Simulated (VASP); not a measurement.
# CoNiO2 (P4/mmm) in VASP: further runs

CoNiO2 is run at these levels: PBEsol; tasks: single point.

Program: VASP 6.6.1. These are calculated values, not measurements. Logs are shortened: lines on timing, memory, paths and dates and some standing lists are left out, and cuts for length are marked.

### Step 1. The cell of the first run

It takes space group P4/mmm (No. 123, tetragonal). The conventional cell has a = 3.014 Å, b = 3.014 Å, c = 4.222 Å, α = 90.00°, β = 90.00°, γ = 90.00°. Ni (site symmetry 4/mmm) has 6 O at 2.11 to 2.13 Å within 2.8 Å. Co (site symmetry 4/mmm) has 6 O at 2.11 to 2.13 Å within 2.8 Å. O (site symmetry 4/mmm) has 2 Ni at 2.11 Å and 4 Co at 2.13 Å within 2.8 Å. O (site symmetry 4/mmm) has 2 Co at 2.11 Å and 4 Ni at 2.13 Å within 2.8 Å.

### Step 2. Single point, PBEsol, collinear spin, ferromagnetic start

INCAR

```
ALGO = Normal
EDIFF = 1E-6
ENCUT = 700
GGA = PS
GGA_COMPAT = False
ISIF = 2
ISMEAR = -1
ISPIN = 2
LASPH = True
LCHARG = False
LMAXMIX = 4
LORBIT = 11
LREAL = False
LWAVE = False
MAGMOM = 1.26667 2.53333 0 0
NBANDS = 36
NELM = 200
NUPDOWN = 3.8
PREC = Accurate
SIGMA = 0.05
```

KPOINTS

```
k-points
0
Gamma
  7 7 5
```

POSCAR

```
CoNiO2
1.0
    3.0143330000      0.0000000000      0.0000000000
    0.0000000000      3.0143330000      0.0000000000
    0.0000000000      0.0000000000      4.2222850000
Ni Co O
1 1 2
Direct
    0.0000000000      0.0000000000      0.0000000000
    0.5000000000      0.5000000000      0.5000000000
    0.0000000000      0.0000000000      0.5000000000
    0.5000000000      0.5000000000      0.0000000000
```

Potentials or basis: VASP PAW PBE potentials, release 64 (Ni_sv_GW, Co_sv, O).

Launch:

```console
> cat potpaw_PBE.64/Ni_sv_GW/POTCAR potpaw_PBE.64/Co_sv/POTCAR potpaw_PBE.64/O/POTCAR > POTCAR
> mpirun -np 1 vasp_std > vasp.out
```

OUTCAR:

```text
EDIFF = 1E-6
   ENCUT = 700
   GGA = PS
   ISIF = 2
   ISMEAR = -1
   ISPIN = 2
   LASPH = True
   LORBIT = 11
   LREAL = False
   NELM = 200
   NUPDOWN = 3.8
   PREC = Accurate

 ion  position               nearest neighbor table
   1  0.000  0.000  0.000-   3 2.11   3 2.11   4 2.13   4 2.13   4 2.13   4 2.13
   2  0.500  0.500  0.500-   4 2.11   4 2.11   3 2.13   3 2.13   3 2.13   3 2.13
   3  0.000  0.000  0.500-   1 2.11   1 2.11   2 2.13   2 2.13   2 2.13   2 2.13
   4  0.500  0.500  0.000-   2 2.11   2 2.11   1 2.13   1 2.13   1 2.13   1 2.13

  LATTYP: Found a simple tetragonal cell.
 ALAT       =     3.0143330000
 C/A-ratio  =     1.4007360832

  Lattice vectors:

 A1 = (   3.0143330000,   0.0000000000,   0.0000000000)
 A2 = (   0.0000000000,   3.0143330000,   0.0000000000)
 A3 = (   0.0000000000,   0.0000000000,   4.2222850000)

Analysis of symmetry for initial positions (statically):
=====================================================================
 Subroutine PRICEL returns:
 Original cell was already a primitive cell.

 Routine SETGRP: Setting up the symmetry group for a
 simple tetragonal supercell.

 Subroutine GETGRP returns: Found 16 space group operations
 (whereof 16 operations were pure point group operations)
 out of a pool of 16 trial point group operations.

The static configuration has the point symmetry D_4h.

Analysis of symmetry for dynamics (positions and initial velocities):
=====================================================================
 Subroutine PRICEL returns:
 Original cell was already a primitive cell.

 Routine SETGRP: Setting up the symmetry group for a
 simple tetragonal supercell.

 Subroutine GETGRP returns: Found 16 space group operations
 (whereof 16 operations were pure point group operations)
 out of a pool of 16 trial point group operations.

The dynamic configuration has the point symmetry D_4h.

Analysis of structural, dynamic, and magnetic symmetry:
=====================================================================
 Subroutine PRICEL returns:
 Original cell was already a primitive cell.

 Routine SETGRP: Setting up the symmetry group for a
 simple tetragonal supercell.

 Subroutine GETGRP returns: Found 16 space group operations
 (whereof 16 operations were pure point group operations)
 out of a pool of 16 trial point group operations.

The overall configuration has the point symmetry D_4h.

 Subroutine INISYM returns: Found 16 space group operations
[... 130 lines left out ...]
   LEPSILON=     F    determine dielectric tensor
   LRPA    =     F    only Hartree local field effects (RPA)
 spin polarized calculation
  energy-cutoff  :      700.00
  volume of cell :       38.36
 maximum number of plane-waves:      1643
 NGX is ok and might be reduce to    28

 number of electron      46.9999997 magnetization       3.7999994

 Free energy of the ion-electron system (eV)
  ---------------------------------------------------
  ext. energy  EPLUGINS =         0.00000000
  ---------------------------------------------------
  free energy    TOTEN  =       -27.24075528 eV

  energy without entropy =      -27.18337321  energy(sigma->0) =      -27.21206425

 E-fermi :   7.5279     XC(G=0): -13.0023

 val. band max:        7.5241185460   @ k =   0.1429   0.1429   0.4000
 cond. band min:       7.4707161623   @ k =   0.4286   0.0000   0.0000
 fundamental gap:     -0.0534023837
 Fermi energy:         7.4004224678

 spin component 1

 k-point     1 :       0.0000    0.0000    0.0000
  band No.  band energies     occupation
      1     -95.9808      1.00000
      2     -88.7426      1.00000
      3     -56.5243      1.00000
      4     -56.5212      1.00000
      5     -56.5212      1.00000
      6     -52.2484      1.00000
[... 901 lines left out ...]
     34      21.2934      0.00000
     35      27.7558      0.00000

 [... further k-points ...]

 spin component 2

 k-point     1 :       0.0000    0.0000    0.0000
  band No.  band energies     occupation
      1     -94.6640      1.00000
      2     -86.0837      1.00000
      3     -55.2811      1.00000
      4     -55.2151      1.00000
      5     -55.2151      1.00000
      6     -49.5738      1.00000
[... 901 lines left out ...]
     34      21.6619      0.00000
     35      28.1179      0.00000

 [... further k-points ...]

 [bands above 35 left out]

------------------------ aborting loop because EDIFF is reached ----------------------------------------

  FORCE on cell =-STRESS in cart. coord.  units (eV):
  Direction    XX          YY          ZZ          XY          YZ          ZX
  --------------------------------------------------------------------------------------
  -------------------------------------------------------------------------------------
  Total       -3.8726862     -3.8726862     -3.7303783      0.0000000      0.0000000      0.0000000
  in kB     -161.7308579   -161.7308579   -155.7878059      0.0000000      0.0000000      0.0000000
  external PRESSURE =    -159.7498406 kB  Pullay stress =       0.0000000 kB

 VOLUME and BASIS-vectors are now :
 -----------------------------------------------------------------------------
  energy-cutoff  :      700.00
  volume of cell :       38.36
      direct lattice vectors                 reciprocal lattice vectors
     3.014333000  0.000000000  0.000000000     0.331748350  0.000000000  0.000000000
     0.000000000  3.014333000  0.000000000     0.000000000  0.331748350  0.000000000
     0.000000000  0.000000000  4.222285000     0.000000000  0.000000000  0.236838584

 POSITION                                       TOTAL-FORCE (eV/Angst)
 -----------------------------------------------------------------------------------
      0.00000      0.00000      0.00000         0.000000      0.000000      0.000000
      1.50717      1.50717      2.11114         0.000000      0.000000      0.000000
      0.00000      0.00000      2.11114         0.000000      0.000000      0.000000
      1.50717      1.50717      0.00000         0.000000      0.000000      0.000000
 -----------------------------------------------------------------------------------
    total drift:                                0.000000      0.000000      0.000000

  FREE ENERGIE OF THE ION-ELECTRON SYSTEM (eV)
  ---------------------------------------------------
  free  energy   TOTEN  =       -27.2407552771 eV

  energy  without entropy=      -27.1833732132  energy(sigma->0) =      -27.21206425

 total charge

# of ion       s       p       d       f       tot
--------------------------------------------------
    1        2.143   6.190   7.825   0.008  16.166
    2        2.143   6.061   6.682   0.000  14.885
    3        1.552   3.371   0.000   0.000   4.923
    4        1.552   3.360   0.000   0.000   4.912
--------------------------------------------------
tot          7.390  18.981  14.507   0.008  40.886

 magnetization (x)

# of ion       s       p       d       f       tot
--------------------------------------------------
    1        0.008   0.010   1.063   0.001   1.081
    2        0.013   0.009   2.191   0.000   2.213
    3        0.024   0.171   0.000   0.000   0.195
    4        0.023   0.159   0.000   0.000   0.182
--------------------------------------------------
tot          0.068   0.348   3.254   0.001   3.670
```

OSZICAR:

```text
N       E                     dE             d eps       ncg     rms          rms(c)
DAV:   1     0.843567802823E+03    0.84357E+03   -0.29104E+04  6684   0.470E+03
DAV:   2     0.441402275410E+02   -0.79943E+03   -0.75726E+03  7108   0.122E+03
[... 20 lines left out ...]
DAV:  23    -0.272408550883E+02   -0.15173E-02   -0.35764E-03  7488   0.150E+00    0.277E-01
DAV:  24    -0.272407619489E+02    0.93139E-04   -0.22996E-04  8432   0.658E-01    0.156E-01
DAV:  25    -0.272407459778E+02    0.15971E-04   -0.36511E-04  7896   0.326E-01    0.426E-02
DAV:  26    -0.272407466658E+02   -0.68803E-06   -0.78346E-05  7720   0.290E-01    0.318E-02
DAV:  27    -0.272407539501E+02   -0.72843E-05   -0.22991E-05  5748   0.102E-01    0.100E-02
DAV:  28    -0.272407553839E+02   -0.14338E-05   -0.49671E-06  2696   0.668E-02    0.105E-02
DAV:  29    -0.272407552771E+02    0.10683E-06   -0.25975E-06  2456   0.599E-02
   1 F= -.27240755E+02 E0= -.27212064E+02  d E =-.573821E-01  mag=     3.8000
```

stdout:

```text
POSCAR found type information on POSCAR NiCoO
 POSCAR found :  3 types and       4 ions
 scaLAPACK will be used
 -----------------------------------------------------------------------------
|                                                                             |
|                                                                             |
|     You enforced a specific xc type in the INCAR file but a different       |
|     I HOPE YOU KNOW WHAT YOU ARE DOING!                                     |
|                                                                             |
 -----------------------------------------------------------------------------

 LDA part: xc-table for (Slater+PW92), standard interpolation
 POSCAR, INCAR and KPOINTS ok, starting setup
 FFT: planning ... GRIDC
 FFT: planning ... GRID_SOFT
 FFT: planning ... GRID
 WAVECAR not read
 entering main loop
```

It took 5.7 min on 1 thread of Intel Xeon Platinum 8375C at 2.90GHz (Ice Lake), shared host; peak memory 0.28 GiB.

Results:

```
Free energy                                           : -27.2408 eV
Pressure                                              : -16.0 GPa
Net moment                                            : 3.80 μB per cell
Site moments                                          : Ni +1.08; Co +2.21; O +0.20, +0.18 μB
Valence electrons inside the program's atomic spheres : Ni 16.17; Co 14.88; O 4.92, 4.91
```

Caveat: the cell stands under tension; the PAW data sets were made with another functional, which shifts forces and pressure a little; the total moment is fixed, so each spin has its own Fermi level and the state may be an excited one.

### Step 3. Single point, PBEsol, collinear spin, ferromagnetic start

This run uses another cell than the first one, of 9.02 Å³/atom.

INCAR

```
  ALGO = Normal
  EDIFF = 1E-7
  ENCUT = 520
  GGA = PS
  ISIF = 2
  ISMEAR = -1
  ISPIN = 2
  LASPH = True
  LCHARG = False
  LMAXMIX = 4
  LORBIT = 11
  LREAL = False
  LWAVE = False
  MAGMOM = 1 2 0 0
  NBANDS = 28
  NELM = 150
  PREC = Accurate
  SIGMA = 0.05
```

KPOINTS

```
k-points
0
Gamma
  9 9 6
```

POSCAR

```
CoNiO2
1.0
    2.9527987338      0.0000000000      0.0000000000
    0.0000000000      2.9527987338      0.0000000000
    0.0000000000      0.0000000000      4.1360917330
Ni Co O
1 1 2
Direct
    0.0000000000      0.0000000000      0.0000000000
    0.5000000000      0.5000000000      0.5000000000
    0.0000000000      0.0000000000      0.5000000000
    0.5000000000      0.5000000000      0.0000000000
```

Potentials or basis: VASP PAW PBE potentials, release 64 (Ni, Co, O).

Launch:

```console
> cat potpaw_PBE.64/Ni/POTCAR potpaw_PBE.64/Co/POTCAR potpaw_PBE.64/O/POTCAR > POTCAR
> mpirun -np 1 vasp_std > vasp.out
```

Wall time 2.2 min (1 thread of Intel Xeon Platinum 8488C (Sapphire Rapids), shared host); peak memory 0.23 GiB.

It converged, with:

```
Free energy                                           : -26.3685 eV
Pressure                                              : -5.3 GPa
Net moment                                            : 3.38 μB per cell
Site moments                                          : Ni +0.74; Co +2.24; O +0.20, +0.14 μB
Valence electrons inside the program's atomic spheres : Ni 9.10; Co 7.93; O 4.95, 4.94
```

Stress tensor (GPa, compression positive):
```
-5.67  0.00  0.00
 0.00 -5.67  0.00
 0.00  0.00 -4.48
```

Levels at points of the mesh, in eV from the Fermi level:
Spin up:
```tsv
k point	band 14	band 15	band 16	band 17	band 18	band 19	band 20	band 21	band 22	band 23
(0.00, 0.00, 0.00)	-2.45	-2.02	-1.51	-1.30	-1.30	1.40	6.24	10.36	11.96	16.44
(0.00, 0.00, 0.50)	-1.55	-1.35	-1.15	-1.15	-0.94	5.30	5.38	13.17	13.23	13.24
```
Spin down:
```tsv
k point	band 12	band 13	band 14	band 15	band 16	band 17
(0.00, 0.00, 0.00)	-1.39	-0.95	-0.86	-0.11	-0.11	0.07
(0.00, 0.00, 0.50)	-0.64	-0.64	0.01	0.04	0.04	0.04
```

Caveat: the cell stands under tension; the PAW data sets were made with another functional, which shifts forces and pressure a little; semilocal functionals often make such compounds metallic where correlation or magnetic order opens a gap, which also shifts bond lengths.

(Continued in part 2 of 2.)
